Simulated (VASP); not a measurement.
# Sn (Immm) in VASP: single point with PBEsol+D3(BJ)

Aim: the single point of Sn with PBEsol+D3(BJ).

Everything below comes from runs of VASP 6.6.1. Logs are shortened: lines on timing, memory, paths and dates and some standing lists are left out, and cuts for length are marked.

### 1 The cell of the first run

The structure is orthorhombic, space group Immm (No. 71). Conventional cell: a = 3.508 Å, b = 3.694 Å, c = 3.867 Å, α = 90.00°, β = 90.00°, γ = 90.00°. Sn (site symmetry mmm) has 14 Sn at 3.20 to 3.87 Å within 4.2 Å.

### 2 Single point, PBEsol+D3(BJ)

The input, INCAR:

```
  ALGO = Fast
  EDIFF = 1E-6
  ENCUT = 520
  GGA = PS
  ISIF = 2
  ISMEAR = 0
  IVDW = 12
  LASPH = True
  LCHARG = True
  LELF = True
  LREAL = False
  LVHAR = True
  LWAVE = False
  NBANDS = 13
  NELM = 60
  PREC = Accurate
  SIGMA = 0.15
```

The input, KPOINTS:

```
k-points
0
Gamma
  26 26 26
```

The input, POSCAR:

```
Sn
1.0
   -1.8471171025      1.7541662562      1.9334828312
    1.8471171025     -1.7541662562      1.9334828312
    1.8471171025      1.7541662562     -1.9334828312
Sn
1
Direct
    0.0000000000      0.0000000000      0.0000000000
```

Potentials or basis: VASP PAW PBE potentials, release 64 (Sn_d).

Started as:

```bash
$ cat potpaw_PBE.64/Sn_d/POTCAR > POTCAR
$ mpirun -np 1 vasp_std > vasp.out
```

OUTCAR:

```text
EDIFF = 1E-6
   ENCUT = 520
   GGA = PS
   ISIF = 2
   ISMEAR = 0
   IVDW = 12
   LASPH = True
   LREAL = False
   NELM = 60
   PREC = Accurate
 IVDW          = 12

 ion  position               nearest neighbor table
   1  0.000  0.000  0.000-

  LATTYP: Found a body centered orthorhombic cell.
 ALAT       =     3.5083325124
 B/A-ratio  =     1.0529886184
 C/A-ratio  =     1.1022232496

  Lattice vectors:

 A1 = (   1.8471171025,  -1.7541662562,  -1.9334828312)
 A2 = (  -1.8471171025,   1.7541662562,  -1.9334828312)
 A3 = (   1.8471171025,   1.7541662562,   1.9334828312)

Analysis of symmetry for initial positions (statically):
=====================================================================
 Subroutine PRICEL returns:
 Original cell was already a primitive cell.

 Routine SETGRP: Setting up the symmetry group for a
 body centered orthorhombic supercell.

 Subroutine GETGRP returns: Found  8 space group operations
 (whereof  8 operations were pure point group operations)
 out of a pool of  8 trial point group operations.

The static configuration has the point symmetry D_2h.

Analysis of symmetry for dynamics (positions and initial velocities):
=====================================================================
 Subroutine PRICEL returns:
 Original cell was already a primitive cell.

 Routine SETGRP: Setting up the symmetry group for a
 body centered orthorhombic supercell.

 Subroutine GETGRP returns: Found  8 space group operations
 (whereof  8 operations were pure point group operations)
 out of a pool of  8 trial point group operations.

The dynamic configuration has the point symmetry D_2h.

 Subroutine INISYM returns: Found  8 space group operations
 (whereof  8 operations are pure point group operations),
 and found     1 'primitive' translations

----------------------------------------------------------------------------------------

                                     Primitive cell

  volume of cell :      25.0591

  direct lattice vectors                    reciprocal lattice vectors
    -1.847117102  1.754166256  1.933482831     0.000000000  0.285035696  0.258600693
     1.847117102 -1.754166256  1.933482831     0.270692096  0.000000000  0.258600693
     1.847117102  1.754166256 -1.933482831     0.270692096  0.285035696  0.000000000

  length of vectors
     3.198014494  3.198014494  3.198014494     0.384863179  0.374364167  0.393089759

  position of ions in fractional coordinates (direct lattice)
[... 85 lines left out ...]
   POTIM  = 0.5000    time-step for ionic-motion
   TEBEG  =    0.0;   TEEND  =   0.0 temperature during run
   PSTRESS=    0.0 pullay stress
   NELECT =      14.0000    total number of electrons
   NUPDOWN=      -1.0000    fix difference up-down
   EMIN   =  10.00;   EMAX   =-10.00  energy-range for DOS
   EFERMI =   0.00;   METHOD = LEGACY
   ISMEAR =     0;   SIGMA  =   0.15  broadening in eV -4-tet -1-fermi 0-gaus
   EFERMI_NEDOS =   21; number of points for ismear=-14 and -15
   IALGO  =     68    algorithm
   IMIX   =      4    mixing-type and parameters
     AMIX     =   0.40;   BMIX     =  1.00
     AMIX_MAG =   1.60;   BMIX_MAG =  1.00
  volume/ion in A,a.u.               =      25.06       169.11
  Fermi-wavevector in a.u.,A,eV,Ry     =   1.348328  2.547971 24.735248  1.817989
  Thomas-Fermi vector in A             =   2.476006
   LORBIT       =      0    0 simple, 1 ext, 2 COOP (PROOUT), +10 PAW based schemes
   GGA     = PS    functional components
   LHFCALC =     F    Hartree Fock is set to
   AEXX    =    0.0000 exact exchange contribution
   IVDW    =    12    specifies the selected vdW correction
   LEPSILON=     F    determine dielectric tensor
   LRPA    =     F    only Hartree local field effects (RPA)
 non-spin polarized calculation
 RMM-DIIS sequential band-by-band and
 Gauss-broadening in eV      SIGMA  =   0.15
  energy-cutoff  :      520.00
  volume of cell :       25.06
 maximum number of plane-waves:       696
   NGX = 11   NGY = 11   NGZ = 11

 number of electron      13.9999999 magnetization

 Free energy of the ion-electron system (eV)
  ---------------------------------------------------
  ext. energy  EPLUGINS =         0.00000000
  ---------------------------------------------------
  free energy    TOTEN  =        -4.22887650 eV

  energy without entropy =       -4.22308963  energy(sigma->0) =       -4.22598307

 E-fermi :   8.9507     XC(G=0): -10.8918

 val. band max:        8.9447011169   @ k =   0.2308   0.2308   0.0385
 cond. band min:       8.9512743322   @ k =   0.0385   0.2692  -0.0000
 fundamental gap:      0.0065732153
 Fermi energy:         8.9506800917

 k-point     1 :       0.0000    0.0000    0.0000
  band No.  band energies     occupation
      1     -12.5701      2.00000
      2     -12.5467      2.00000
      3     -12.5314      2.00000
      4     -12.4076      2.00000
      5     -12.3563      2.00000
      6      -2.7704      2.00000
      7      17.3185      0.00000
      8      17.4094      0.00000
      9      18.0694      0.00000
     10      20.7579      0.00000
     11      21.3180      0.00000
     12      21.5163      0.00000
     13      22.0569      0.00000
[... 354 lines left out ...]
  band No.  band energies     occupation
      1     -12.6004      2.00000
      2     -12.5297      2.00000
      3     -12.3989      2.00000
      4     -12.3757      2.00000
      5     -12.3193      2.00000
      6       0.3725      2.00000
      7       7.1229      2.00000
      8      13.0584      0.00000
      9      14.7567      0.00000
     10      17.7386      0.00000
     11      18.3760      0.00000
     12      22.9818      0.00000
     13      25.1381      0.00000

 [... further k-points ...]

------------------------ aborting loop because EDIFF is reached ----------------------------------------

 Edisp (eV)   -0.42385

 E8    (eV) :    -0.2990

  FORCE on cell =-STRESS in cart. coord.  units (eV):
  Direction    XX          YY          ZZ          XY          YZ          ZX
  --------------------------------------------------------------------------------------
  -------------------------------------------------------------------------------------
  Total       0.02632    -0.09039    -0.01417     0.00000     0.00000     0.00000
  in kB       1.68306    -5.77911    -0.90602     0.00000     0.00000     0.00000
  external pressure =       -1.67 kB  Pullay stress =        0.00 kB

 VOLUME and BASIS-vectors are now :
 -----------------------------------------------------------------------------
  energy-cutoff  :      520.00
  volume of cell :       25.06
      direct lattice vectors                 reciprocal lattice vectors
    -1.847117102  1.754166256  1.933482831     0.000000000  0.285035696  0.258600693
     1.847117102 -1.754166256  1.933482831     0.270692096  0.000000000  0.258600693
     1.847117102  1.754166256 -1.933482831     0.270692096  0.285035696  0.000000000

 POSITION                                       TOTAL-FORCE (eV/Angst)
 -----------------------------------------------------------------------------------
      0.00000      0.00000      0.00000         0.000000      0.000000     -0.000000
 -----------------------------------------------------------------------------------
    total drift:                                0.000000      0.000000      0.000000

  FREE ENERGIE OF THE ION-ELECTRON SYSTEM (eV)
  ---------------------------------------------------
  free  energy   TOTEN  =        -4.6527285279 eV

  energy  without entropy=       -4.6469416576  energy(sigma->0) =       -4.64983509
```

OSZICAR:

```text
N       E                     dE             d eps       ncg     rms          rms(c)
DAV:   1     0.802135772326E+02    0.80214E+02   -0.71296E+03 66316   0.166E+03
DAV:   2     0.123918794098E+01   -0.78974E+02   -0.76331E+02 68686   0.341E+02
DAV:   3    -0.414408791523E+01   -0.53833E+01   -0.53617E+01 76522   0.722E+01
DAV:   4    -0.424998873203E+01   -0.10590E+00   -0.10588E+00 75636   0.108E+01
DAV:   5    -0.425345238421E+01   -0.34637E-02   -0.34636E-02 82743   0.190E+00    0.158E+00
RMM:   6    -0.423496399003E+01    0.18488E-01   -0.15736E-02 81654   0.169E+00    0.882E-01
RMM:   7    -0.422912268867E+01    0.58413E-02   -0.11007E-02 80686   0.128E+00    0.131E-01
RMM:   8    -0.422884375004E+01    0.27894E-03   -0.10515E-03 91039   0.432E-01    0.338E-02
RMM:   9    -0.422887296759E+01   -0.29218E-04   -0.31770E-04100916   0.165E-01    0.288E-02
RMM:  10    -0.422887557212E+01   -0.26045E-05   -0.42209E-05 86874   0.945E-02    0.140E-02
RMM:  11    -0.422887602561E+01   -0.45349E-06   -0.21765E-05 96184   0.503E-02    0.365E-03
RMM:  12    -0.422887650273E+01   -0.47712E-06   -0.53352E-06 69099   0.221E-02
   1 F= -.46527285E+01 E0= -.46498351E+01  d E =-.578687E-02
```

Wall time 7.5 min (1 thread of Intel Xeon 8481C, shared host); peak memory 0.79 GiB.

Results:

| Quantity | Value |
| --- | --- |
| Free energy | -4.6527 eV |
| Pressure | -0.2 GPa |
| Band gap on the k mesh | zero (bands 7 and 8 overlap by 10.95 eV) |
| Dispersion energy per atom | -0.424 eV |

Levels at points of the mesh, in eV from the Fermi level:
```tsv
k point	band 5	band 6	band 7	band 8	band 9	band 10
(0.00, 0.00, 0.00)	-21.31	-11.72	8.37	8.46	9.12	11.81
(0.50, 0.00, 0.00)	-21.22	-6.46	-4.85	3.89	5.65	8.45
(0.00, 0.50, 0.00)	-21.23	-6.87	-5.00	4.63	6.65	9.31
(0.50, 0.50, 0.00)	-21.21	-6.16	-4.71	3.31	4.86	7.73
(0.50, 0.50, 0.50)	-21.23	-2.24	-1.48	-0.62	0.49	3.52
```

Caveat: the PAW data sets were made with another functional, which shifts forces and pressure a little; spin-orbit coupling is left out, which moves the levels of the heavy elements.
